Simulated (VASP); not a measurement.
## WS2: single point with PBE+D3(BJ)

The system is WS2.

```
W S
1.0
     3.15418    0.00000    0.00000
    -1.57709    2.73160    0.00000
     0.00000    0.00000   11.78154
W S
2 4
Direct
  0.33333 0.66667 0.75000
  0.66667 0.33333 0.25000
  0.33333 0.66667 0.11683
  0.66667 0.33333 0.61683
  0.33333 0.66667 0.38317
  0.66667 0.33333 0.88317
```

This cell differs from its parent crystal: strain along c alone, the other axes held: -3.0 %, then relaxed in part.

* Program: VASP 6.6.1
* Task: single point
* Functional: PBE
* Dispersion: D3(BJ)
* Potentials or basis: VASP PAW PBE potentials, release 64 (W_sv, S)
* Cutoff: 520 eV
* k mesh: 12 × 12 × 4
* Occupations: gaussian, width 0.02 eV
* Spin: no spin polarisation

```json
{
  "Pressure": "1.1 GPa",
  "Band gap on the k mesh": "0.74 eV (least direct gap 1.79 eV)",
  "Dispersion energy per atom": "-0.450 eV"
}
```

Forces on the atoms (eV/Å):
```
W    0.000  0.000  0.000
W    0.000  0.000  0.000
S    0.000  0.000 -0.003
S    0.000  0.000 -0.003
S    0.000  0.000  0.003
S    0.000  0.000  0.003
```

Stress tensor (GPa, compression positive):
```
0.39 0.00 0.00
0.00 0.39 0.00
0.00 0.00 2.53
```

Levels at points of the mesh, in eV from the valence-band top:
| k point | band 23 | band 24 | band 25 | band 26 | band 27 | band 28 | band 29 | band 30 |
| --- | --- | --- | --- | --- | --- | --- | --- | --- |
| (0.00, 0.00, 0.00) | -2.36 | -1.41 | -1.24 | 0.00 | 2.09 | 2.09 | 2.11 | 2.11 |
| (0.50, 0.00, 0.00) | -2.26 | -1.98 | -1.90 | -1.66 | 2.13 | 2.20 | 2.39 | 2.77 |
| (0.00, 0.00, 0.50) | -2.41 | -2.41 | -0.28 | -0.28 | 2.08 | 2.08 | 2.08 | 2.08 |
| (0.50, 0.00, 0.50) | -2.08 | -2.08 | -1.79 | -1.79 | 2.16 | 2.16 | 2.62 | 2.62 |

It took 2.7 min on 1 thread of Intel(R) Xeon(R) Platinum 8259CL CPU @ 2.50GHz (Skylake/Cascade Lake), with other jobs on the host, peak memory 0.32 GiB.

Caveat: the cell differs from its parent crystal (strain along c alone, the other axes held: -3.0 %, then relaxed in part); spin-orbit coupling is left out, which moves the levels of the heavy elements. A k mesh can miss the band edges.
